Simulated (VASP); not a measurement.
# HfB2 (P6/mmm) in VASP: further runs, part 2 of 2

VASP 6.6.1.

**4. Single point, PBEsol (volume scaled by 1.020)**

INCAR

```
PREC = Accurate
ENCUT = 520
EDIFF = 1E-6
ISMEAR = 0
SIGMA = 0.05
LREAL = False
LASPH = True
NELM = 80
ALGO = Normal
ISIF = 2
LWAVE = False
LCHARG = False
GGA = PS
NBANDS = 15
```

KPOINTS

```
regular mesh
0
Gamma
  12 12 10
```

POSCAR

```
HfB2
1.0
    3.1463486315      0.0000000000      0.0000000000
   -1.5731743157      2.7248178440      0.0000000000
    0.0000000000      0.0000000000      3.4737402441
Hf B
1 2
Direct
    0.0000000000      0.0000000000      0.0000000000
    0.3333333333      0.6666666667      0.5000000000
    0.6666666667      0.3333333333      0.5000000000
```

Potentials or basis: VASP PAW PBE potentials, release 64 (Hf_pv, B).

Launch:

```sh
> cat potpaw_PBE.64/Hf_pv/POTCAR potpaw_PBE.64/B/POTCAR > POTCAR
> mpirun -np 1 vasp_std > vasp.out
```

OUTCAR:

```text
PREC = Accurate
   ENCUT = 520
   EDIFF = 1E-6
   ISMEAR = 0
   LREAL = False
   LASPH = True
   NELM = 80
   ISIF = 2
   GGA = PS

 ion  position               nearest neighbor table
   1  0.000  0.000  0.000-   2 2.51   3 2.51   2 2.51   3 2.51   2 2.51   2 2.51   3 2.51   3 2.51
                             3 2.51   3 2.51   2 2.51   2 2.51
   2  0.333  0.667  0.500-   3 1.82   3 1.82   3 1.82   1 2.51   1 2.51   1 2.51   1 2.51   1 2.51
                             1 2.51
   3  0.667  0.333  0.500-   2 1.82   2 1.82   2 1.82   1 2.51   1 2.51   1 2.51   1 2.51   1 2.51
                             1 2.51

  LATTYP: Found a hexagonal cell.
 ALAT       =     3.1463486315
 C/A-ratio  =     1.1040544615

  Lattice vectors:

 A1 = (   3.1463486315,   0.0000000000,   0.0000000000)
 A2 = (  -1.5731743157,   2.7248178440,   0.0000000000)
 A3 = (   0.0000000000,   0.0000000000,   3.4737402441)

Analysis of symmetry for initial positions (statically):
=====================================================================
 Subroutine PRICEL returns:
 Original cell was already a primitive cell.

 Routine SETGRP: Setting up the symmetry group for a
 hexagonal supercell.

 Subroutine GETGRP returns: Found 24 space group operations
 (whereof 24 operations were pure point group operations)
 out of a pool of 24 trial point group operations.

The static configuration has the point symmetry D_6h.

Analysis of symmetry for dynamics (positions and initial velocities):
=====================================================================
 Subroutine PRICEL returns:
 Original cell was already a primitive cell.

 Routine SETGRP: Setting up the symmetry group for a
 hexagonal supercell.

 Subroutine GETGRP returns: Found 24 space group operations
 (whereof 24 operations were pure point group operations)
 out of a pool of 24 trial point group operations.

The dynamic configuration has the point symmetry D_6h.
[... 124 lines left out ...]
  Thomas-Fermi vector in A             =   2.459920
   LORBIT       =      0    0 simple, 1 ext, 2 COOP (PROOUT), +10 PAW based schemes
   GGA     = PS    functional components
   LHFCALC =     F    Hartree Fock is set to
   AEXX    =    0.0000 exact exchange contribution
   IVDW    =     0    specifies the selected vdW correction
   LEPSILON=     F    determine dielectric tensor
   LRPA    =     F    only Hartree local field effects (RPA)
 non-spin polarized calculation
 Gauss-broadening in eV      SIGMA  =   0.05
  energy-cutoff  :      520.00
  volume of cell :       29.78
 maximum number of plane-waves:       816
 NGX is ok and might be reduce to    24
   NGX = 11   NGY = 11   NGZ = 13

 number of electron      15.9999998 magnetization

 Free energy of the ion-electron system (eV)
  ---------------------------------------------------
  ext. energy  EPLUGINS =         0.00000000
  ---------------------------------------------------
  free energy    TOTEN  =       -27.85751558 eV

  energy without entropy =      -27.85693055  energy(sigma->0) =      -27.85722306

 E-fermi :   7.6784     XC(G=0): -12.6714

 val. band max:        7.6717460837   @ k =   0.0833   0.0000   0.3000
 cond. band min:       7.7353040471   @ k =   0.0833   0.0833   0.3000
 fundamental gap:      0.0635579634
 Fermi energy:         7.6783508623

 k-point     1 :       0.0000    0.0000    0.0000
  band No.  band energies     occupation
      1     -23.0431      2.00000
      2     -22.5470      2.00000
      3     -22.5470      2.00000
      4      -6.1742      2.00000
      5       4.5160      2.00000
      6       4.6243      2.00000
      7       4.6243      2.00000
      8       4.8180      2.00000
      9      11.5124      0.00000
     10      11.5124      0.00000
     11      12.2185      0.00000
     12      12.2185      0.00000
     13      12.4954      0.00000
     14      12.4954      0.00000
[... 401 lines left out ...]
      2     -22.9690      2.00000
      3     -22.6765      2.00000
      4      -3.9488      2.00000
      5       0.6261      2.00000
      6       3.6601      2.00000
      7       4.1593      2.00000
      8       5.1030      2.00000
      9       9.7832      0.00000
     10      10.5320      0.00000
     11      10.9851      0.00000
     12      12.4125      0.00000
     13      14.1623      0.00000
     14      15.9154      0.00000
     15      18.4460      0.00000

 [... further k-points ...]
[... 5 lines left out ...]
  --------------------------------------------------------------------------------------
  -------------------------------------------------------------------------------------
  Total       -0.9647157     -0.9647157     -0.9191295     -0.0000000      0.0000000      0.0000000
  in kB      -51.9001103    -51.9001103    -49.4476460     -0.0000000      0.0000000      0.0000000
  external PRESSURE =     -51.0826222 kB  Pullay stress =       0.0000000 kB

 VOLUME and BASIS-vectors are now :
 -----------------------------------------------------------------------------
  energy-cutoff  :      520.00
  volume of cell :       29.78
      direct lattice vectors                 reciprocal lattice vectors
     3.146348631  0.000000000  0.000000000     0.317828733  0.183498505  0.000000000
    -1.573174316  2.724817844  0.000000000     0.000000000  0.366997009  0.000000000
     0.000000000  0.000000000  3.473740244     0.000000000  0.000000000  0.287874144

 POSITION                                       TOTAL-FORCE (eV/Angst)
 -----------------------------------------------------------------------------------
      0.00000      0.00000      0.00000         0.000000      0.000000      0.000000
     -0.00000      1.81655      1.73687         0.000000      0.000000      0.000000
      1.57317      0.90827      1.73687        -0.000000      0.000000      0.000000
 -----------------------------------------------------------------------------------
    total drift:                               -0.000000      0.000000      0.000000

  FREE ENERGIE OF THE ION-ELECTRON SYSTEM (eV)
  ---------------------------------------------------
  free  energy   TOTEN  =       -27.8575155792 eV

  energy  without entropy=      -27.8569305482  energy(sigma->0) =      -27.85722306
```

Wall time 15 s (1 thread of Intel Xeon 6975P-C (Granite Rapids), shared host); peak memory 0.18 GiB.

Results:

```yaml
Free_energy: -27.8575 eV
Pressure: -5.1 GPa
Band_gap_on_the_k_mesh: zero (band 8 reaches 8.29 eV, above the bottom of band 9 at 6.97 eV)
```

Stress tensor (GPa, compression positive):
```
-5.19  0.00  0.00
 0.00 -5.19  0.00
 0.00  0.00 -4.94
```

Caveat: the PAW data sets were made with another functional, which shifts forces and pressure a little; spin-orbit coupling is left out, which moves the levels of the heavy elements.

**5. Single point, PBEsol (volume scaled by 1.040)**

INCAR

```
ALGO = Normal ; EDIFF = 1E-6
ENCUT = 520 ; GGA = PS
ISIF = 2 ; ISMEAR = 0
LASPH = T ; LCHARG = T
LELF = T ; LREAL = F
LVHAR = T ; LWAVE = F
NBANDS = 15 ; NELM = 100
PREC = Accurate ; SIGMA = 0.05
```

KPOINTS

```
k-points
0
Gamma
  12 12 10
```

POSCAR

```
HfB2
1.0
    3.1649309609      0.0000000000      0.0000000000
   -1.5824654805      2.7409106134      0.0000000000
    0.0000000000      0.0000000000      3.5003841761
Hf B
1 2
Direct
    0.0000000000      0.0000000000      0.0000000000
    0.3333333333      0.6666666667      0.5000000000
    0.6666666667      0.3333333333      0.5000000000
```

Launch:

```sh
> cat potpaw_PBE.64/Hf_pv/POTCAR potpaw_PBE.64/B/POTCAR > POTCAR
> mpirun -np 1 vasp_std > vasp.out
```

It took 17 s on 1 thread of Intel Xeon 6975P-C (Granite Rapids), shared host; peak memory 0.18 GiB.

Results (log left out):

```
Free energy            : -27.8307 eV
Pressure               : -9.7 GPa
Band gap on the k mesh : zero (band 8 reaches 8.10 eV, above the bottom of band 9 at 6.82 eV)
```

Stress tensor (GPa, compression positive):
```
-9.73  0.00  0.00
 0.00 -9.73  0.00
 0.00  0.00 -9.55
```

Levels at points of the mesh, in eV from the Fermi level:
```tsv
k point	band 6	band 7	band 8	band 9	band 10	band 11
(0.00, 0.00, 0.00)	-3.00	-3.00	-2.88	3.74	3.74	4.42
(0.50, 0.00, 0.00)	-4.18	-3.53	-2.98	1.96	2.49	5.27
(0.00, 0.00, 0.50)	-1.31	-1.31	0.12	0.12	0.81	0.81
(0.50, 0.00, 0.50)	-5.03	-4.79	-2.83	3.75	3.88	5.92
```

Caveat: the PAW data sets were made with another functional, which shifts forces and pressure a little; spin-orbit coupling is left out, which moves the levels of the heavy elements.

**6. Overview**

```tsv
cell	gap on the mesh (eV)	pressure (GPa)
a = 3.088, b = 3.088, c = 3.393 Å, angles 90.0, 90.0, 120.0°, 3 atoms	none	11.6
a = 3.108, b = 3.108, c = 3.420 Å, angles 90.0, 90.0, 120.0°, 3 atoms	none	5.5
a = 3.146, b = 3.146, c = 3.474 Å, angles 90.0, 90.0, 120.0°, 3 atoms	none	-5.1
a = 3.165, b = 3.165, c = 3.500 Å, angles 90.0, 90.0, 120.0°, 3 atoms	none	-9.7
```

Alike in all rows: task single point; level PBEsol; potentials or basis VASP PAW PBE potentials, release 64 (Hf_pv, B); no spin polarisation; k mesh 12 × 12 × 10; cutoff (eV) 520; smearing gaussian 0.05 eV.

Caveats: the PAW data sets were made with another functional, which shifts forces and pressure a little; spin-orbit coupling is left out, which moves the levels of the heavy elements.

Total energies depend on the potentials used, so only differences within one code and one set of settings carry meaning.
